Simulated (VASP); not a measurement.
# Y (P6_3/mmc) in VASP: single point with RPBE

Aim: the single point of Y with RPBE.

Program: VASP 6.6.1. These are calculated values, not measurements. Logs are shortened: lines on timing, memory, paths and dates and some standing lists are left out, and cuts for length are marked.

## Step 1: The cell of the first run

It takes space group P6_3/mmc (No. 194, hexagonal). The conventional cell has a = 3.701 Å, b = 3.701 Å, c = 5.747 Å, α = 90.00°, β = 90.00°, γ = 120.00°. Y (site symmetry -6m2) has 12 Y at 3.58 to 3.70 Å within 4.7 Å.

## Step 2: Single point, RPBE, collinear spin

File INCAR:

```
SYSTEM = Y
  PREC = Accurate
  ENCUT = 520
  EDIFF = 1E-6
  ISMEAR = -1
  SIGMA = 0.05
  LREAL = .False.
  LASPH = .True.
  NELM = 150
  ALGO = Normal
  ISIF = 2
  LWAVE = .False.
  LCHARG = .False.
  ISPIN = 2
  MAGMOM = 1 1
  LORBIT = 11
  LMAXMIX = 4
  GGA = RP
  NBANDS = 22
```

File KPOINTS:

```
regular mesh
0
Gamma
  16 16 9
  0 0 0
```

File POSCAR:

```
Y
1.0
    3.7011485340      0.0000000000      0.0000000000
   -1.8505742670      3.2052886537      0.0000000000
    0.0000000000      0.0000000000      5.7473058629
Y
2
Direct
    0.3333333333      0.6666666667      0.2500000000
    0.6666666667      0.3333333333      0.7500000000
```

Potentials or basis: VASP PAW PBE potentials, release 64 (Y_sv).

Run with:

```bash
cat potpaw_PBE.64/Y_sv/POTCAR > POTCAR
mpirun -np 1 vasp_std > vasp.out
```

OUTCAR:

```text
SYSTEM = Y
   PREC = Accurate
   ENCUT = 520
   EDIFF = 1E-6
   ISMEAR = -1
   LREAL = .False.
   LASPH = .True.
   NELM = 150
   ISIF = 2
   ISPIN = 2
   LORBIT = 11
   GGA = RP

 ion  position               nearest neighbor table
   1  0.333  0.667  0.250-   2 3.58   2 3.58   2 3.58   2 3.58   2 3.58   2 3.58
   2  0.667  0.333  0.750-   1 3.58   1 3.58   1 3.58   1 3.58   1 3.58   1 3.58

  LATTYP: Found a hexagonal cell.
 ALAT       =     3.7011485340
 C/A-ratio  =     1.5528438835

  Lattice vectors:

 A1 = (   3.7011485340,   0.0000000000,   0.0000000000)
 A2 = (  -1.8505742670,   3.2052886537,   0.0000000000)
 A3 = (   0.0000000000,   0.0000000000,   5.7473058629)

Analysis of symmetry for initial positions (statically):
=====================================================================
 Subroutine PRICEL returns:
 Original cell was already a primitive cell.

 Routine SETGRP: Setting up the symmetry group for a
 hexagonal supercell.

 Subroutine GETGRP returns: Found 24 space group operations
 (whereof 12 operations were pure point group operations)
 out of a pool of 24 trial point group operations.

The static configuration has the point symmetry D_3d.
 The point group associated with its full space group is D_6h.

Analysis of symmetry for dynamics (positions and initial velocities):
=====================================================================
 Subroutine PRICEL returns:
 Original cell was already a primitive cell.

 Routine SETGRP: Setting up the symmetry group for a
 hexagonal supercell.

 Subroutine GETGRP returns: Found 24 space group operations
 (whereof 12 operations were pure point group operations)
 out of a pool of 24 trial point group operations.

The dynamic configuration has the point symmetry D_3d.
 The point group associated with its full space group is D_6h.

Analysis of structural, dynamic, and magnetic symmetry:
=====================================================================
 Subroutine PRICEL returns:
 Original cell was already a primitive cell.

 Routine SETGRP: Setting up the symmetry group for a
 hexagonal supercell.

 Subroutine GETGRP returns: Found 24 space group operations
 (whereof 12 operations were pure point group operations)
 out of a pool of 24 trial point group operations.

The overall configuration has the point symmetry D_3d.
 The point group associated with its full space group is D_6h.

 Subroutine INISYM returns: Found 24 space group operations
 (whereof 12 operations are pure point group operations),
[... 120 lines left out ...]
   LORBIT       =     11    0 simple, 1 ext, 2 COOP (PROOUT), +10 PAW based schemes
   GGA     = RP    functional components
   LHFCALC =     F    Hartree Fock is set to
   AEXX    =    0.0000 exact exchange contribution
   IVDW    =     0    specifies the selected vdW correction
   LEPSILON=     F    determine dielectric tensor
   LRPA    =     F    only Hartree local field effects (RPA)
 spin polarized calculation
  energy-cutoff  :      520.00
  volume of cell :       68.18
 maximum number of plane-waves:      1854
 NGX is ok and might be reduce to    28

 number of electron      22.0000000 magnetization       0.1254132

 number of electron      22.0000000 magnetization      -0.0632674

 Free energy of the ion-electron system (eV)
  ---------------------------------------------------
  ext. energy  EPLUGINS =         0.00000000
  ---------------------------------------------------
  free energy    TOTEN  =       -12.23883745 eV

  energy without entropy =      -12.20569533  energy(sigma->0) =      -12.22226639

 E-fermi :   2.9173     XC(G=0):  -9.1922

 val. band max:        2.9161411451   @ k =   0.3125   0.0625   0.0000
 cond. band min:       2.9194742396   @ k =   0.4375   0.1250   0.3333
 fundamental gap:      0.0033330944
 Fermi energy:         2.9173182276

 spin component 1

 k-point     1 :       0.0000    0.0000    0.0000
  band No.  band energies     occupation
      1     -39.9034      1.00000
      2     -39.8393      1.00000
      3     -20.1336      1.00000
      4     -19.7227      1.00000
      5     -19.7227      1.00000
      6     -19.6401      1.00000
[... 589 lines left out ...]
     21      10.2960      0.00000
     22      10.4488      0.00000

 [... further k-points ...]

 spin component 2

 k-point     1 :       0.0000    0.0000    0.0000
  band No.  band energies     occupation
      1     -39.9105      1.00000
      2     -39.8462      1.00000
      3     -20.1423      1.00000
      4     -19.7312      1.00000
      5     -19.7312      1.00000
      6     -19.6484      1.00000
[... 589 lines left out ...]
     21      10.2736      0.00000
     22      10.4287      0.00000

 [... further k-points ...]

------------------------ aborting loop because EDIFF is reached ----------------------------------------

  FORCE on cell =-STRESS in cart. coord.  units (eV):
  Direction    XX          YY          ZZ          XY          YZ          ZX
  --------------------------------------------------------------------------------------
  -------------------------------------------------------------------------------------
  Total       -0.0731607     -0.0731607      0.0269134      0.0000000     -0.0000000      0.0000000
  in kB       -1.7191762     -1.7191762      0.6324270      0.0000000     -0.0000000      0.0000000
  external PRESSURE =      -0.9353085 kB  Pullay stress =       0.0000000 kB

 VOLUME and BASIS-vectors are now :
 -----------------------------------------------------------------------------
  energy-cutoff  :      520.00
  volume of cell :       68.18
      direct lattice vectors                 reciprocal lattice vectors
     3.701148534  0.000000000  0.000000000     0.270186400  0.155992191  0.000000000
    -1.850574267  3.205288654  0.000000000     0.000000000  0.311984382  0.000000000
     0.000000000  0.000000000  5.747305863     0.000000000  0.000000000  0.173994568

 POSITION                                       TOTAL-FORCE (eV/Angst)
 -----------------------------------------------------------------------------------
     -0.00000      2.13686      1.43683        -0.000000      0.000000      0.000000
      1.85057      1.06843      4.31048         0.000000     -0.000000      0.000000
 -----------------------------------------------------------------------------------
    total drift:                               -0.000000      0.000000     -0.000000

  FREE ENERGIE OF THE ION-ELECTRON SYSTEM (eV)
  ---------------------------------------------------
  free  energy   TOTEN  =       -12.2388374548 eV

  energy  without entropy=      -12.2056953329  energy(sigma->0) =      -12.22226639

 total charge

# of ion       s       p       d       f       tot
--------------------------------------------------
    1        2.269   6.221   0.877   0.006   9.372
    2        2.269   6.221   0.877   0.006   9.372
--------------------------------------------------
tot          4.538  12.441   1.753   0.011  18.744

 magnetization (x)

# of ion       s       p       d       f       tot
--------------------------------------------------
    1       -0.000  -0.006  -0.012  -0.000  -0.018
    2       -0.000  -0.006  -0.012  -0.000  -0.018
--------------------------------------------------
tot         -0.000  -0.012  -0.024  -0.000  -0.036
```

stdout:

```text
POSCAR found type information on POSCAR Y
 POSCAR found :  1 types and       2 ions
 scaLAPACK will be used
 -----------------------------------------------------------------------------
|                                                                             |
|                                                                             |
|     You enforced a specific xc type in the INCAR file but a different       |
|     I HOPE YOU KNOW WHAT YOU ARE DOING!                                     |
|                                                                             |
 -----------------------------------------------------------------------------

 LDA part: xc-table for (Slater+PW92), standard interpolation
 POSCAR, INCAR and KPOINTS ok, starting setup
 FFT: planning ... GRIDC
 FFT: planning ... GRID_SOFT
 FFT: planning ... GRID
 WAVECAR not read
 entering main loop
```

Run time: 11 min. Hardware: 1 thread of Intel Xeon Platinum 8488C (Sapphire Rapids), shared host; peak memory 0.46 GiB.

Results:

```
Free energy                                           : -12.2388 eV
Pressure                                              : -0.1 GPa
Net moment                                            : -0.06 μB per cell
Valence electrons inside the program's atomic spheres : Y 9.37
```

Levels at points of the mesh, in eV from the Fermi level:
Spin up:
```csv
k point,band 9,band 10,band 11,band 12,band 13,band 14
"(0.00, 0.00, 0.00)",-4.60,-1.75,0.83,1.73,1.73,2.10
"(0.50, 0.00, 0.00)",-1.64,-1.10,-0.73,-0.18,1.40,1.44
```
Spin down:
```
           k point  band 9  band 10  band 11  band 12  band 13  band 14
(0.00, 0.00, 0.00)   -4.63    -1.79     0.81     1.71     1.71     2.08
(0.50, 0.00, 0.00)   -1.67    -1.12    -0.75    -0.22     1.37     1.42
```

Caveat: the PAW data sets were made with another functional, which shifts forces and pressure a little.
